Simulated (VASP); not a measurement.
Write the native input for VASP 6.6.1 that does the following.

* Task: single point
* Functional: r2SCAN
* Potentials or basis: VASP PAW PBE potentials, release 64 (Ti_sv, O)
* Cutoff: 660 eV
* k mesh: 7 × 7 × 7
* Occupations: gaussian, width 0.05 eV
* Spin: collinear spin, zero start
* Starting moments: [0.0, 0.0] μB
* Dipole correction: no
* Further INCAR settings: ALGO = Normal; EDIFF = 1e-06; NBANDS = 20

The system is TiO.

```
Ti O
1.0
     0.00000    2.46929    2.46929
     2.46929    0.00000    2.46929
     2.46929    2.46929    0.00000
Ti O
1 1
Cartesian
  0.0000 0.0000 0.0000
  1.2346 1.2346 1.2346
```

These files were run (other wordings do the same):

POSCAR

```
TiO
1.0
    0.0000000000      2.4692916300      2.4692916300
    2.4692916300      0.0000000000      2.4692916300
    2.4692916300      2.4692916300      0.0000000000
Ti O
1 1
Direct
    0.0000000000      0.0000000000      0.0000000000
    0.2500000000      0.2500000000      0.2500000000
```

INCAR.step1

```
SYSTEM = TiO
PREC     = Accurate       ! precision mode
ENCUT    = 660            ! plane-wave cutoff, eV
ISMEAR   = 0              ! smearing method
SIGMA    = 0.05           ! smearing width, eV
LREAL    = .FALSE.        ! projectors in reciprocal space
LASPH    = .TRUE.         ! aspherical terms in the spheres
NELM     = 200            ! most SCF steps
ISPIN    = 2              ! spin polarisation
MAGMOM   = 0 0            ! initial moments
LMAXMIX  = 4              ! l up to which the mixer works
NBANDS   = 20             ! bands
GGA      = PE             ! functional
ALGO     = Normal         ! electronic algorithm
EDIFF    = 1E-5           ! SCF threshold, eV
LWAVE    = .TRUE.         ! write WAVECAR
LCHARG   = .FALSE.        ! write CHGCAR
GGA_COMPAT= .FALSE.
```

INCAR.step2

```
SYSTEM = TiO
PREC     = Accurate       ! precision mode
ENCUT    = 660            ! plane-wave cutoff, eV
EDIFF    = 1E-6           ! SCF threshold, eV
ISMEAR   = 0              ! smearing method
SIGMA    = 0.05           ! smearing width, eV
LREAL    = .FALSE.        ! projectors in reciprocal space
LASPH    = .TRUE.         ! aspherical terms in the spheres
NELM     = 200            ! most SCF steps
ALGO     = Normal         ! electronic algorithm
ISIF     = 2              ! what is computed and relaxed
LWAVE    = .FALSE.        ! write WAVECAR
LCHARG   = .TRUE.         ! write CHGCAR
ISPIN    = 2              ! spin polarisation
MAGMOM   = 0 0            ! initial moments
LORBIT   = 11             ! projections on sites
LMAXMIX  = 4              ! l up to which the mixer works
METAGGA  = R2SCAN         ! meta-GGA
LMIXTAU  = .TRUE.       
LELF     = .TRUE.         ! ELF
LVHAR    = .TRUE.       
NBANDS   = 20             ! bands
ISTART   = 1            
GGA_COMPAT= .FALSE.
```

KPOINTS

```
Automatic mesh
0
G
  7 7 7
  0 0 0
```

Potentials or basis: VASP PAW PBE potentials, release 64 (Ti_sv, O).

Run with:

```bash
$ cat potpaw_PBE.64/Ti_sv/POTCAR potpaw_PBE.64/O/POTCAR > POTCAR
$ cp INCAR.step1 INCAR
$ mpirun -np 1 vasp_std > vasp.out
$ cp INCAR.step2 INCAR
$ mpirun -np 1 vasp_std > vasp.out
```

Results of the run:

```yaml
Pressure: -24.3 GPa
Band_gap_on_the_k_mesh: zero (filled and empty bands overlap)
Net_moment: 0.00 μB per cell
Valence_electrons_inside_the_program's_atomic_spheres: Ti 10.00; O 5.00
```

Caveat: the cell stands under tension; the PAW data sets were made with another functional, which shifts forces and pressure a little; semilocal functionals often make such compounds metallic where correlation or magnetic order opens a gap, which also shifts bond lengths.

It took 2.3 min on 1 thread of Intel Xeon 8481C (shared host), peak memory 0.21 GiB.
